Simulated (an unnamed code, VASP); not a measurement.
# TaMo2Au2 in VASP and in the unnamed code

```
CELL_PARAMETERS angstrom
2.69638 -4.41349 0.00000
2.69638 4.41349 0.00000
0.00000 0.00000 7.52118
ATOMIC_POSITIONS crystal
Ta 0.00000 0.00000 0.50000
Mo 0.00000 0.00000 0.12743
Mo 0.00000 0.00000 0.87257
Au 0.00000 0.50000 0.50000
Au 0.50000 0.00000 0.50000
```

Alike in both runs: functional PBE; k mesh 4 × 4 × 4; occupations gaussian, width 0.1 eV; no spin polarisation.

The unnamed code relaxed the structure, and its values are those at the end. VASP's run is a single point on that final structure, the one shown.

|  | VASP | unnamed code |
| --- | --- | --- |
| version | VASP 6.6.1 | unnamed code |
| potentials or method | VASP PAW PBE potentials, release 64 (Ta_pv, Mo_sv, Au) | scalar-relativistic, plane waves, PAW |
| plane-wave cutoff (eV) | 520 | 420 |
| valence electrons in the cell | 61 | 79 |

|  | VASP | unnamed code | unnamed code less VASP |
| --- | --- | --- | --- |
| gap on the k mesh at the Fermi level (eV) | none | none | - |
| pressure (GPa) | 0.5 | 0.0 | -0.51 |
| rms of the force components (eV/Å) | 0.367 | 0.002 | -0.3652 |

A gap of «none» marks a metal or a gap that the smearing closes. One of these differences is far larger than is usual between the two programs; its cause wasn't traced. VASP's potentials hold 61 valence electrons a cell and the unnamed code's 79, so a difference there can come from the potentials and not from the codes.

Spin-orbit coupling is off throughout.

Cost of the runs:

|  | VASP | unnamed code |
| --- | --- | --- |
| wall time | not given | 97 s |
| run on | 1 core | 1 thread |
| processor | Intel Xeon Platinum 8259CL (Skylake/Cascade Lake) | Arm Neoverse N1 |
| launch command | `mpirun -np 1 vasp_std > vasp.out` | `dft run input.yaml --threads 1 --pin off --max-ram 2560MiB --backend cpu --events-out ev --progress --plain --runs-dir out` |

Each run was timed once on a shared host, so it is rough. The unnamed code's time covers its whole relaxation, of 5 steps. The unnamed code was a development build.
